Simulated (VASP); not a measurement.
Input of a VASP 6.6.1 run:

File INCAR:

```
PREC = Accurate
ENCUT = 750
EDIFF = 1E-6
ISMEAR = 0
SIGMA = 0.01
LREAL = False
LASPH = True
NELM = 120
ALGO = Normal
ISIF = 2
LWAVE = False
LCHARG = False
GGA = PE
NBANDS = 16
GGA_COMPAT = False
```

Contents of KPOINTS:

```
Automatic mesh
0
Gamma
  6 6 6
```

File POSCAR:

```
Li3TeH
1.0
    4.1499323664      0.0000000000      0.0000000000
    0.0000000000      4.1499323664      0.0000000000
    0.0000000000      0.0000000000      4.1499323664
Li Te H
3 1 1
Direct
    0.5000000000      0.0000000000      0.5000000000
    0.0000000000      0.5000000000      0.5000000000
    0.5000000000      0.5000000000      0.0000000000
    0.0000000000      0.0000000000      0.0000000000
    0.5000000000      0.5000000000      0.5000000000
```

Potentials or basis: VASP PAW PBE potentials, release 64 (Li_sv, Te, H).

The run is started by

```sh
$ cat potpaw_PBE.64/Li_sv/POTCAR potpaw_PBE.64/Te/POTCAR potpaw_PBE.64/H/POTCAR > POTCAR
$ mpirun -np 1 vasp_std > vasp.out
```

(1) What does it give for the band gap on the k mesh?

(2) Predict the pressure.

## Answers

(1) 2.91 eV (least direct gap 3.74 eV).

(2) 1.0 GPa.

Caveat: spin-orbit coupling is left out, which moves the levels of the heavy elements.

Timing: the PBE single point behind this (5 atoms in its input) needed 41 s (wall time) on one MPI rank of Intel Xeon 8481C. The host was shared with other jobs.
